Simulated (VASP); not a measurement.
The system is MnS.

```xyz
2
Lattice="0.0000 2.6045 2.6045 2.6045 0.0000 2.6045 2.6045 2.6045 0.0000" Properties=species:S:1:pos:R:3 pbc="T T T"
Mn    0.0000    0.0000    0.0000
S     2.6045    2.6045    2.6045
```

Base run:

| Quantity | Value |
| --- | --- |
| Program | VASP 6.6.1 |
| Functional | PBE |
| Potentials or basis | VASP PAW PBE potentials, release 64 (Mn_pv, S) |
| Cutoff | 500 eV |
| k mesh | 7 × 7 × 7 |
| Occupations | fermi-dirac, width 0.1 eV |
| Spin | collinear spin, ferromagnetic start |
| Starting moments | [5.2, 0.0] μB |
| Hubbard terms | Mn d U = 4.0 eV |

Its results: pressure 4.2 GPa; net moment 5.00 μB per cell; site moments Mn +4.59; S +0.09 μB.

Q: The run is repeated on the same cell with these changes: hubbard terms from Mn d U = 4.0 eV to Mn d U = 2.0 eV. What comes out?

A: Pressure 1.9 GPa; net moment 4.95 μB per cell; site moments Mn +4.49; S +0.11 μB.

Caveats: a cell with one magnetic atom can't hold antiferromagnetic order, which such compounds often take; the cell stands under pressure (at least some runs).

Of two timed runs behind this (PBE+U single point; inputs of 2 atoms), the shorter took 60 s of wall time and the longer 78 s, on one MPI rank of Intel Xeon (Emerald Rapids). Launch command: `mpirun -np 1 vasp_std > vasp.out`. The hosts were shared with other jobs, which can slow a run.
